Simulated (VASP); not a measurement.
Write the native input for VASP 6.6.1 that does the following.

```
Task                   : single point
Functional             : r2SCAN
Potentials or basis    : VASP PAW PBE potentials, release 64 (Br)
Cutoff                 : 520 eV
k mesh                 : 6 × 6 × 2
Occupations            : gaussian, width 0.1 eV
Spin                   : no spin polarisation
Dipole correction      : no
Further INCAR settings : ALGO = Normal; EDIFF = 1e-06; NBANDS = 22
```

The system is Br.

```
Br
1.0
     3.64772    0.00000    0.00000
    -1.82386    3.15901    0.00000
     0.00000    0.00000   11.76460
Br
4
Direct
  0.00000 0.00000 0.00000
  0.00000 0.00000 0.50000
  0.33333 0.66667 0.75000
  0.66667 0.33333 0.25000
```

The input as run:

POSCAR

```
Br
1.0
    3.6477160410      0.0000000000      0.0000000000
   -1.8238580205      3.1590147573      0.0000000000
    0.0000000000      0.0000000000     11.7646041924
Br
4
Direct
    0.0000000000      0.0000000000      0.0000000000
    0.0000000000      0.0000000000      0.5000000000
    0.3333333333      0.6666666667      0.7500000000
    0.6666666667      0.3333333333      0.2500000000
```

INCAR.step1

```
PREC     = Accurate       # precision mode
ENCUT    = 520            # plane-wave cutoff, eV
ISMEAR   = 0              # smearing method
SIGMA    = 0.1            # smearing width, eV
LREAL    = False          # projectors in reciprocal space
LASPH    = True           # aspherical terms in the spheres
NELM     = 80             # most SCF steps
NBANDS   = 22             # bands
GGA      = PE             # functional
ALGO     = Normal         # electronic algorithm
EDIFF    = 1E-4           # SCF threshold, eV
LWAVE    = True           # write WAVECAR
LCHARG   = False          # write CHGCAR
```

INCAR.step2

```
PREC     = Accurate       # precision mode
ENCUT    = 520            # plane-wave cutoff, eV
EDIFF    = 1E-6           # SCF threshold, eV
ISMEAR   = 0              # smearing method
SIGMA    = 0.1            # smearing width, eV
LREAL    = False          # projectors in reciprocal space
LASPH    = True           # aspherical terms in the spheres
NELM     = 80             # most SCF steps
ALGO     = Normal         # electronic algorithm
ISIF     = 2              # what is computed and relaxed
LWAVE    = False          # write WAVECAR
LCHARG   = False          # write CHGCAR
METAGGA  = R2SCAN         # meta-GGA
LMIXTAU  = True         
NBANDS   = 22             # bands
ISTART   = 1
```

KPOINTS

```
Automatic mesh
0
Gamma
  6 6 2
```

Potentials or basis: VASP PAW PBE potentials, release 64 (Br).

Launch:

```bash
$ cat potpaw_PBE.64/Br/POTCAR > POTCAR
$ cp INCAR.step1 INCAR
$ mpirun -np 1 vasp_std > vasp.out
$ cp INCAR.step2 INCAR
$ mpirun -np 1 vasp_std > vasp.out
```

It gave:

The pressure is -4.2 GPa. The band gap on the k mesh is zero (bands 14 and 15 overlap by 0.92 eV).

Caveat: the cell stands under tension; the PAW data sets were made with another functional, which shifts forces and pressure a little.

Wall time 110 s on 1 thread of Intel(R) Xeon(R) 6975P-C (Granite Rapids), on a shared host, peak memory 0.27 GiB.
